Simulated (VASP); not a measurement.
WS2: single point with PBE

WS2:

```xyz
6
Lattice="3.1877 0.0000 0.0000 -1.5938 2.7606 0.0000 0.0000 0.0000 14.8569" Properties=species:S:1:pos:R:3 pbc="T T T"
W     0.0000    1.8404    3.7142
W     1.5938    0.9202   11.1427
S     0.0000    1.8404    9.5715
S     1.5938    0.9202    2.1431
S     0.0000    1.8404   12.7138
S     1.5938    0.9202    5.2854
```

```json
{"Program": "VASP 6.6.1", "Task": "single point", "Functional": "PBE", "Potentials or basis": "VASP PAW PBE potentials, release 64 (W_sv, S)", "Cutoff": "520 eV", "k mesh": "12 × 12 × 2", "Occupations": "gaussian, width 0.02 eV", "Spin": "no spin polarisation", "Dipole correction": "no", "Further INCAR settings": "ALGO = Normal; EDIFF = 1e-06; NBANDS = 35"}
```

```json
{
  "Pressure": "0.0 GPa",
  "Band gap on the k mesh": "1.64 eV (least direct gap 1.80 eV)"
}
```

Forces in eV/Å, atoms in the order of the input:
```
W    0.000  0.000  0.000
W    0.000  0.000  0.000
S    0.000  0.000 -0.003
S    0.000  0.000 -0.003
S    0.000  0.000  0.003
S    0.000  0.000  0.003
```

Levels at points of the mesh, in eV from the valence-band top:
```csv
k point,band 22,band 23,band 24,band 25,band 26,band 27,band 28,band 29,band 30,band 31
"(0.00, 0.00, 0.00)",-1.79,-1.79,-1.79,-0.41,0.00,2.70,2.70,2.70,2.70,2.84
"(0.50, 0.00, 0.00)",-2.31,-1.45,-1.44,-1.11,-1.09,2.66,2.66,3.08,3.14,3.75
"(0.00, 0.00, 0.50)",-1.79,-1.79,-1.79,-0.18,-0.18,2.70,2.70,2.70,2.70,2.85
"(0.50, 0.00, 0.50)",-2.31,-1.45,-1.45,-1.10,-1.10,2.66,2.66,3.11,3.11,3.86
```

It took 5.8 min on 1 thread of Intel Xeon 8259CL (shared host), peak memory 0.28 GiB.

Caveat: spin-orbit coupling is left out, which moves the levels of the heavy elements; this functional lacks dispersion, which binds layers or chains, so the pressure and a relaxed spacing across them are unreliable. PBE gaps usually lie below the measured ones, often by a third to a half.
